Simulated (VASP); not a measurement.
A run of VASP 6.6.1 is set up as follows.

File INCAR:

```
SYSTEM = Nb2Br3
ALGO = Normal
EDIFF = 1E-6
EDIFFG = -0.04
ENCUT = 600
GGA = PE
IBRION = 2
ISIF = 3
ISMEAR = 0
ISPIN = 2
LASPH = .True.
LCHARG = .False.
LMAXMIX = 4
LORBIT = 11
LREAL = .False.
LWAVE = .False.
MAGMOM = 2.11 2.11 0 0 0
NELM = 150
NSW = 90
PREC = Accurate
SIGMA = 0.1
```

File KPOINTS:

```
k-points
0
Gamma
  6 6 4
  0 0 0
```

Contents of POSCAR:

```
Nb2Br3
1.0
    4.4408492621      0.0000000000      0.0000000000
   -2.2204246311      3.8458882753      0.0000000000
    0.0000000000      0.0000000000      6.9092400956
Nb Br
2 3
Direct
    0.3333333333      0.6666666667      0.2450000000
    0.6666666667      0.3333333333      0.7550000000
    0.0000000000      0.0000000000      0.0000000000
    0.3333333333      0.6666666667      0.6450000000
    0.6666666667      0.3333333333      0.3550000000
```

Potentials or basis: VASP PAW PBE potentials, release 64 (Nb_sv, Br).

The run is started by

```sh
$ cat potpaw_PBE.64/Nb_sv/POTCAR potpaw_PBE.64/Br/POTCAR > POTCAR
$ mpirun -np 1 vasp_std > vasp.out
```

Q: What does it give for the net moment?

A: 0.01 μB per cell.

Q: What does it give for the relaxed cell?

A: a = 4.161 Å, b = 4.161 Å, c = 8.701 Å, α = 90.00°, β = 90.00°, γ = 120.00°.

Q: Estimate the relaxed volume.

A: 26.10 Å³/atom.

Final structure:
```
Nb Br
1.0
     4.16118    0.00000    0.00000
    -2.08059    3.60369    0.00000
     0.00000    0.00000    8.70149
Nb Br
2 3
Cartesian
  0.0000 2.4025 0.9232
  2.0806 1.2012 7.7782
  0.0000 0.0000 0.0000
  0.0000 2.4025 6.0359
  2.0806 1.2012 2.6656
```

Caveat: a cell axis changed by over 15 % at a fixed basis, so the end point is rough; this functional lacks dispersion, which binds layers or chains, so the pressure and a relaxed spacing across them are unreliable.

Cost: the PBE cell relaxation behind this (5 atoms in its input) took 82 min of wall time on one MPI rank of virtual AMD Turin. The host was shared with other jobs.
